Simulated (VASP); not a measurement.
Here is a VASP 6.6.1 calculation.

File INCAR:

```
SYSTEM = N
ALGO     = Normal         ! electronic algorithm
EDIFF    = 1E-6           ! SCF threshold, eV
ENCUT    = 520            ! plane-wave cutoff, eV
ISIF     = 2              ! what is computed and relaxed
ISMEAR   = -1             ! smearing method
LASPH    = .True.         ! aspherical terms in the spheres
LCHARG   = .False.        ! write CHGCAR
LREAL    = .False.        ! projectors in reciprocal space
LWAVE    = .False.        ! write WAVECAR
NBANDS   = 42             ! bands
NELM     = 100            ! most SCF steps
PREC     = Accurate       ! precision mode
SIGMA    = 0.02           ! smearing width, eV
```

KPOINTS

```
k-points
0
Gamma
  1 1 1
  0 0 0
```

The input POSCAR:

```
N
1.0
    7.0338500000      0.0000000000      0.0000000000
    0.0000000000      7.0338500000      0.0000000000
    0.0000000000      0.0000000000      7.0338500000
N
12
Direct
    0.2421149157     -0.0376323066      0.9241169488
    0.3569453429      0.0575644917      0.8892996012
    0.5558691186      0.8160111461      0.4043304876
    0.5921365966      0.9548966782      0.4609708765
    0.7626264421      0.9370401700      1.0102006725
    0.6941148873      0.8370664714      0.9134115740
    0.0713265139      0.7730759115      0.3560923250
   -0.0306944277      0.6562693262      0.3324068611
    0.8680736723      0.3771192164      0.6711118378
    0.9908513830      0.2820645877      0.6687944724
    0.4071596636      0.4891062505      1.0949764354
    0.5393205712      0.4559096370      1.0174371077
```

Potentials or basis: VASP PAW LDA potentials, release 64 (N).

Launch:

```sh
$ cat potpaw_LDA.64/N/POTCAR > POTCAR
$ mpirun -np 1 vasp_gam > vasp.out
```

Problem. Predict the pressure.

Solution. 1.6 GPa.

Problem. What does it give for the largest force?

Solution. 4.398 eV/Å.

Forces in eV/Å, atoms in the order of the input:
```
N   -3.319 -2.709  0.993
N    3.171  2.741 -1.011
N   -0.705 -2.603 -1.087
N    0.669  2.610  1.114
N    0.954  1.223  1.256
N   -0.788 -1.253 -1.271
N    0.001 -0.032 -0.016
N    0.041  0.034 -0.008
N   -1.381  1.082  0.014
N    1.357 -1.087 -0.003
N   -0.077  0.033  0.029
N    0.078 -0.038 -0.010
```

Caveat: the k points lie up to 0.89 Å⁻¹ apart, too coarse for converged energies, forces and pressures; the standard files for N, O and F lose accuracy on very short bonds.

The LDA single point behind this (12 atoms in its input) took 14 s (wall time) on one MPI rank of AMD EPYC 7R13 (Zen 3). The host was shared, so the time is rough.
